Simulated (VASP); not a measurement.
# HN2Cl in VASP: a series of runs

Runs on HN2Cl. Level: PBEsol. Tasks: single point.

All numbers are computed with VASP 6.6.1; they aren't measurements. Logs are shortened: lines on timing, memory, paths and dates and some standing lists are left out, and cuts for length are marked.

## 1. The cell of the first run

The cell holds a disordered packing, 20 atoms: a = 8.432 Å, b = 8.432 Å, c = 8.432 Å, α = 90.00°, β = 90.00°, γ = 90.00°.

## 2. Single point, PBEsol

The input, INCAR:

```
SYSTEM = HN2Cl
PREC = Accurate
ENCUT = 520
EDIFF = 1E-6
ISMEAR = -1
SIGMA = 0.05
LREAL = Auto
LASPH = .True.
NELM = 60
ALGO = Normal
ISIF = 2
LWAVE = .False.
LCHARG = .True.
GGA = PS
LELF = .True.
LVHAR = .True.
NBANDS = 61
```

The input, KPOINTS:

```
regular mesh
0
Gamma
  1 1 1
  0 0 0
```

The input, POSCAR:

```
HN2Cl
1.0
    8.4319830000      0.0000000000      0.0000000000
    0.0000000000      8.4319830000      0.0000000000
    0.0000000000      0.0000000000      8.4319830000
N Cl H
10 5 5
Direct
    0.1708020521      0.8344063312      0.4507480625
    0.1111363721      0.7222856118      0.4513410428
    0.7318563142      0.1908803659      0.5558716141
    0.8625254581      0.2097489997      0.5901933151
    0.3072705436      0.1246681830      0.4615758832
    0.2699602217      0.1581122732      0.5835637951
    0.4236014233      0.4588956121      0.7175773481
    0.3131054700      0.5252145314      0.7450441966
    0.9952581736      0.5702335975      0.9217404731
    1.0353436434      0.5728545705      1.0437758236
    0.5343345687      0.4012460651      0.2034752679
    0.0814161983      0.1150974806     -0.0026091134
    0.7676367469      0.7223449099      0.3312388082
    0.4349747859      0.7419725585     -0.0059653820
    0.8279665649      0.8446886100      0.7173994540
    0.4116113612      0.4616233216      0.1230908554
    0.1549101795     -0.0128795326      0.0065939412
    0.7482225711      0.6313105707      0.4520407596
    0.4865759336      0.8248000500      0.1203750055
    0.7107936532      0.7502742830      0.6691071365
```

Potentials or basis: VASP PAW PBE potentials, release 64 (N, Cl, H).

Started as:

```console
> cat potpaw_PBE.64/N/POTCAR potpaw_PBE.64/Cl/POTCAR potpaw_PBE.64/H/POTCAR > POTCAR
> mpirun -np 1 vasp_gam > vasp.out
```

OUTCAR:

```text
SYSTEM = HN2Cl
   PREC = Accurate
   ENCUT = 520
   EDIFF = 1E-6
   ISMEAR = -1
   LREAL = Auto
   LASPH = .True.
   NELM = 60
   ISIF = 2
   GGA = PS

 ion  position               nearest neighbor table
   1  0.171  0.834  0.451-   2 1.07
   2  0.111  0.722  0.451-   1 1.07
   3  0.732  0.191  0.556-   4 1.15
   4  0.863  0.210  0.590-   3 1.15
   5  0.307  0.125  0.462-   6 1.11
   6  0.270  0.158  0.584-   5 1.11
[... 12 lines left out ...]
  19  0.487  0.825  0.120-  14 1.35
  20  0.711  0.750  0.669-  15 1.33

  LATTYP: Found a simple cubic cell.
 ALAT       =     8.4319830000

  Lattice vectors:

 A1 = (   8.4319830000,   0.0000000000,   0.0000000000)
 A2 = (   0.0000000000,   8.4319830000,   0.0000000000)
 A3 = (   0.0000000000,   0.0000000000,   8.4319830000)

Analysis of symmetry for initial positions (statically):
=====================================================================
 Subroutine PRICEL returns:
 Original cell was already a primitive cell.

 Routine SETGRP: Setting up the symmetry group for a
 simple cubic supercell.

 Subroutine GETGRP returns: Found  1 space group operations
 (whereof  1 operations were pure point group operations)
 out of a pool of 48 trial point group operations.

The static configuration has the point symmetry C_1 .

Analysis of symmetry for dynamics (positions and initial velocities):
=====================================================================
 Subroutine PRICEL returns:
 Original cell was already a primitive cell.

 Routine SETGRP: Setting up the symmetry group for a
 simple cubic supercell.

 Subroutine GETGRP returns: Found  1 space group operations
 (whereof  1 operations were pure point group operations)
 out of a pool of 48 trial point group operations.

The dynamic configuration has the point symmetry C_1 .

 Subroutine INISYM returns: Found  1 space group operations
 (whereof  1 operations are pure point group operations),
 and found     1 'primitive' translations

----------------------------------------------------------------------------------------

                                     Primitive cell

  volume of cell :     599.5000

  direct lattice vectors                    reciprocal lattice vectors
     8.431983000  0.000000000  0.000000000     0.118596065  0.000000000  0.000000000
     0.000000000  8.431983000  0.000000000     0.000000000  0.118596065  0.000000000
     0.000000000  0.000000000  8.431983000     0.000000000  0.000000000  0.118596065

  length of vectors
     8.431983000  8.431983000  8.431983000     0.118596065  0.118596065  0.118596065

  position of ions in fractional coordinates (direct lattice)
     0.170802052  0.834406331  0.450748062
     0.111136372  0.722285612  0.451341043
     0.731856314  0.190880366  0.555871614
     0.862525458  0.209749000  0.590193315
     0.307270544  0.124668183  0.461575883
     0.269960222  0.158112273  0.583563795
[... 12 lines left out ...]
     0.486575934  0.824800050  0.120375006
     0.710793653  0.750274283  0.669107137

  ion indices of the primitive-cell ions
   primitive index   ion index
                 1           1
                 2           2
                 3           3
                 4           4
                 5           5
                 6           6
[... 12 lines left out ...]
                19          19
                20          20

----------------------------------------------------------------------------------------

 KPOINTS: regular mesh

Automatic generation of k-mesh.
 Grid dimensions read from file:
 generate k-points for:    1    1    1

 Generating k-lattice:

  Cartesian coordinates                     Fractional coordinates (reciprocal lattice)
     0.118596065  0.000000000  0.000000000     1.000000000  0.000000000  0.000000000
     0.000000000  0.118596065  0.000000000     0.000000000  1.000000000  0.000000000
     0.000000000  0.000000000  0.118596065     0.000000000  0.000000000  1.000000000

  Length of vectors
     0.118596065  0.118596065  0.118596065

  Shift w.r.t. Gamma in fractional coordinates (k-lattice)
     0.000000000  0.000000000  0.000000000

 Subroutine IBZKPT returns following result:
 ===========================================

 Found      1 irreducible k-points:

 Following reciprocal coordinates:
            Coordinates               Weight
  0.000000  0.000000  0.000000      1.000000
   k-points           NKPTS =      1   k-points in BZ     NKDIM =      1   number of bands    NBANDS=     61
   number of dos      NEDOS =    301   number of ions     NIONS =     20
   total plane-waves  NPLWV = 262144
   dimension x,y,z NGX =    64 NGY =   64 NGZ =   64
   dimension x,y,z NGXF=   128 NGYF=  128 NGZF=  128
   ions per type =              10   5   5
   NGX,Y,Z   is equivalent  to a cutoff of  12.62, 12.62, 12.62 a.u.
   NGXF,Y,Z  is equivalent  to a cutoff of  25.24, 25.24, 25.24 a.u.
 SYSTEM =  HN2Cl
   PREC   = accura    normal or accurate (medium, high low for compatibility)
   ISTART =      0    job   : 0-new  1-cont  2-samecut
   ICHARG =      2    charge: 1-file 2-atom 10-const
   ISPIN  =      1    spin polarized calculation?
   LNONCOLLINEAR =      F non collinear calculations
   LSORBIT =      F    spin-orbit coupling
   LASPH  =      T    aspherical Exc in radial PAW
   ENCUT  =  520.0 eV  38.22 Ry    6.18 a.u.  15.68 15.68 15.68*2*pi/ulx,y,z
   NELM   =     60;   NELMIN=  2; NELMDL= -5     # of ELM steps
   EDIFF  = 0.1E-05   stopping-criterion for ELM
   LREAL  =      T    real-space projection
   EDIFFG = 0.1E-04   stopping-criterion for IOM
   NSW    =      0    number of steps for IOM
   IBRION =     -1    ionic relax: 0-MD 1-quasi-New 2-CG
   NFREE  =      0    steps in history (QN), initial steepest desc. (CG)
   ISIF   =      2    stress and relaxation
   ISYM   =      2    0-nonsym 1-usesym 2-fastsym
   POTIM  = 0.5000    time-step for ionic-motion
   TEBEG  =    0.0;   TEEND  =   0.0 temperature during run
   PSTRESS=    0.0 pullay stress
   NELECT =      90.0000    total number of electrons
   NUPDOWN=      -1.0000    fix difference up-down
   EMIN   =  10.00;   EMAX   =-10.00  energy-range for DOS
   EFERMI =   0.00;   METHOD = LEGACY
   ISMEAR =    -1;   SIGMA  =   0.05  broadening in eV -4-tet -1-fermi 0-gaus
   EFERMI_NEDOS =   21; number of points for ismear=-14 and -15
   IALGO  =     38    algorithm
   IMIX   =      4    mixing-type and parameters
     AMIX     =   0.40;   BMIX     =  1.00
     AMIX_MAG =   1.60;   BMIX_MAG =  1.00
  volume/ion in A,a.u.               =      29.97       202.28
  Fermi-wavevector in a.u.,A,eV,Ry     =   0.870080  1.644213 10.300148  0.757040
  Thomas-Fermi vector in A             =   1.988994
   LORBIT       =      0    0 simple, 1 ext, 2 COOP (PROOUT), +10 PAW based schemes
   GGA     = PS    functional components
   LHFCALC =     F    Hartree Fock is set to
   AEXX    =    0.0000 exact exchange contribution
   IVDW    =     0    specifies the selected vdW correction
   LEPSILON=     F    determine dielectric tensor
   LRPA    =     F    only Hartree local field effects (RPA)
 non-spin polarized calculation
  energy-cutoff  :      520.00
  volume of cell :      599.50
 maximum number of plane-waves:      8068
 NGX is ok and might be reduce to    64

 number of electron      90.0000002 magnetization

 Free energy of the ion-electron system (eV)
  ---------------------------------------------------
  ext. energy  EPLUGINS =         0.00000000
  ---------------------------------------------------
  free energy    TOTEN  =      -115.28388005 eV

  energy without entropy =     -115.28388005  energy(sigma->0) =     -115.28388005

 E-fermi :  -3.2771     XC(G=0):  -5.4033

 val. band max:       -4.4648135171   @ k =   0.0000   0.0000   0.0000
 cond. band min:       0.4081010974   @ k =   0.0000   0.0000   0.0000
 fundamental gap:      4.8729146144
 Fermi energy:        -3.2770765070

 k-point     1 :       0.0000    0.0000    0.0000
  band No.  band energies     occupation
      1     -25.7108      2.00000
      2     -25.5210      2.00000
      3     -25.4507      2.00000
      4     -24.8303      2.00000
      5     -24.4240      2.00000
      6     -18.4616      2.00000
[... 49 lines left out ...]
     56       1.5665      0.00000
     57       1.8286      0.00000
 [bands above 57 left out]

------------------------ aborting loop because EDIFF is reached ----------------------------------------

  FORCE on cell =-STRESS in cart. coord.  units (eV):
  Direction    XX          YY          ZZ          XY          YZ          ZX
  --------------------------------------------------------------------------------------
  -------------------------------------------------------------------------------------
  Total       -3.8288757      8.1638993      3.8008110      1.6069540     -0.7474857     -0.9133120
  in kB      -10.2327574     21.8182069     10.1577540      4.2946211     -1.9976727     -2.4408472
  external PRESSURE =       7.2477345 kB  Pullay stress =       0.0000000 kB

 VOLUME and BASIS-vectors are now :
 -----------------------------------------------------------------------------
  energy-cutoff  :      520.00
  volume of cell :      599.50
      direct lattice vectors                 reciprocal lattice vectors
     8.431983000  0.000000000  0.000000000     0.118596065  0.000000000  0.000000000
     0.000000000  8.431983000  0.000000000     0.000000000  0.118596065  0.000000000
     0.000000000  0.000000000  8.431983000     0.000000000  0.000000000  0.118596065

 POSITION                                       TOTAL-FORCE (eV/Angst)
 -----------------------------------------------------------------------------------
      1.44020      7.03570      3.80070         3.335480      6.122401     -0.110487
      0.93710      6.09030      3.80570        -3.298274     -6.504077      0.087632
      6.17100      1.60950      4.68710         4.871554      0.773265      1.253814
      7.27280      1.76860      4.97650        -4.886181     -0.621983     -1.324192
      2.59090      1.05120      3.89200         0.095056      0.249034      0.050705
      2.27630      1.33320      4.92060         0.053353      0.042652     -0.049346
[... 12 lines left out ...]
      4.10280      6.95470      1.01500        -0.365264     -0.756180     -1.030951
      5.99340      6.32630      5.64190         0.855218      0.793521      0.480162
 -----------------------------------------------------------------------------------
    total drift:                                0.001219     -0.002553     -0.001334

  FREE ENERGIE OF THE ION-ELECTRON SYSTEM (eV)
  ---------------------------------------------------
  free  energy   TOTEN  =      -115.2838800499 eV

  energy  without entropy=     -115.2838800498  energy(sigma->0) =     -115.28388005
```

Wall time 57 s (1 thread of Intel Xeon 6975P-C (Granite Rapids), shared host); peak memory 0.54 GiB.

Results:

* Free energy: -115.2839 eV
* Pressure: 0.7 GPa
* Largest force: 7.293 eV/Å

Forces on the atoms (eV/Å):
```
N    3.335  6.122 -0.110
N   -3.298 -6.504  0.088
N    4.872  0.773  1.254
N   -4.886 -0.622 -1.324
N    0.095  0.249  0.051
N    0.053  0.043 -0.049
N    0.125 -0.048 -0.069
N   -0.071 -0.003 -0.061
N   -1.567 -0.221 -4.562
N    1.540  0.117  4.627
Cl  -0.968  0.221 -0.561
Cl  -0.721  1.201 -0.073
Cl  -0.164  0.117 -0.198
Cl   0.327  0.961  1.092
Cl  -0.935 -0.709 -0.172
H    0.970 -0.386  0.634
H    0.756 -1.234  0.077
H    0.047 -0.116 -0.092
H   -0.365 -0.756 -1.031
H    0.855  0.794  0.480
```

Caveat: the k points lie up to 0.75 Å⁻¹ apart; the standard files for N, O and F lose accuracy on very short bonds; the atoms stand as in a frame of molecular dynamics; the PAW data sets were made with another functional, which shifts forces and pressure a little.

## 3. Single point, PBEsol

The input, INCAR:

```
ALGO = Normal
EDIFF = 1E-6
ENCUT = 520
GGA = PS
ISIF = 2
ISMEAR = -1
LASPH = True
LCHARG = True
LELF = True
LREAL = Auto
LVHAR = True
LWAVE = False
NBANDS = 61
NELM = 80
PREC = Accurate
SIGMA = 0.05
```

The input, KPOINTS:

```
k-points
0
Gamma
  1 1 1
```

The input, POSCAR:

```
HN2Cl
1.0
    8.4319830000      0.0000000000      0.0000000000
    0.0000000000      8.4319830000      0.0000000000
    0.0000000000      0.0000000000      8.4319830000
N Cl H
10 5 5
Direct
    0.1490515339      0.7842994940      0.5141257994
    0.1281430477      0.6582674562      0.4807884456
    0.7999185957      0.2071517459      0.5447947416
    0.7998830168      0.3042344843      0.6382603001
    0.3371804711      0.1121444386      0.4532148606
    0.2224862171      0.1549576179      0.4886750839
    0.4138884056      0.4155131717      0.7238747991
    0.3450433901      0.4814763028      0.8084456527
    0.9840982839      0.5712179448      0.9187399927
    1.0375258110      0.5457079313      1.0422459343
    0.5460874387      0.3828755347      0.2185251085
    0.0648008897      0.1339542549     -0.0085270570
    0.7263178780      0.7490646032      0.3607810879
    0.4713719181      0.7672928183     -0.0590726997
    0.8271245329      0.8386876492      0.7045673598
    0.6240287724      0.4139951421      0.0941296964
    0.1371326294      0.0018382390      0.0422794970
    0.7148022001      0.7343586912      0.2051593320
    0.5334332387      0.7767449247      0.0751187473
    0.9268401039      0.9310858430      0.6379875291
```

Potentials or basis: VASP PAW PBE potentials, release 64 (N, Cl, H).

Started as:

```console
> cat potpaw_PBE.64/N/POTCAR potpaw_PBE.64/Cl/POTCAR potpaw_PBE.64/H/POTCAR > POTCAR
> mpirun -np 1 vasp_gam > vasp.out
```

Run time: 59 s. Hardware: 1 thread of Intel Xeon 6975P-C (Granite Rapids), shared host; peak memory 0.54 GiB.

It converged, with:

```yaml
Free_energy: -115.2607 eV
Pressure: 0.6 GPa
Largest_force: 6.621 eV/Å
```

Forces on the atoms (eV/Å):
```
N   -0.022 -0.370 -0.102
N    0.136  0.224  0.030
N    0.024  2.511  2.380
N   -0.022 -2.465 -2.390
N    5.845 -2.152 -1.825
N   -5.834  2.198  1.810
N    3.591 -3.430 -4.379
N   -3.694  3.129  4.203
N    2.166 -1.151  5.030
N   -2.174  1.081 -4.929
Cl  -0.385 -0.161  0.547
Cl   0.626 -1.141  0.435
Cl  -0.106  0.014 -1.011
Cl  -0.429  0.156 -1.081
Cl  -0.357 -0.106  0.367
H    0.366  0.097 -0.616
H   -0.590  1.116 -0.455
H    0.191 -0.011  0.869
H    0.433  0.189  1.293
H    0.235  0.270 -0.175
```

Stress tensor (GPa, compression positive):
```
 2.08 -0.64 -1.75
-0.64  0.17  0.77
-1.75  0.77 -0.49
```

Levels at points of the mesh, in eV from the Fermi level:
| k point | band 43 | band 44 | band 45 | band 46 | band 47 | band 48 |
| --- | --- | --- | --- | --- | --- | --- |
| (0.00, 0.00, 0.00) | -1.53 | -1.41 | -1.27 | 3.67 | 3.74 | 3.97 |

Caveat: the k points lie up to 0.75 Å⁻¹ apart; the standard files for N, O and F lose accuracy on very short bonds; the atoms stand as in a frame of molecular dynamics; the PAW data sets were made with another functional, which shifts forces and pressure a little.
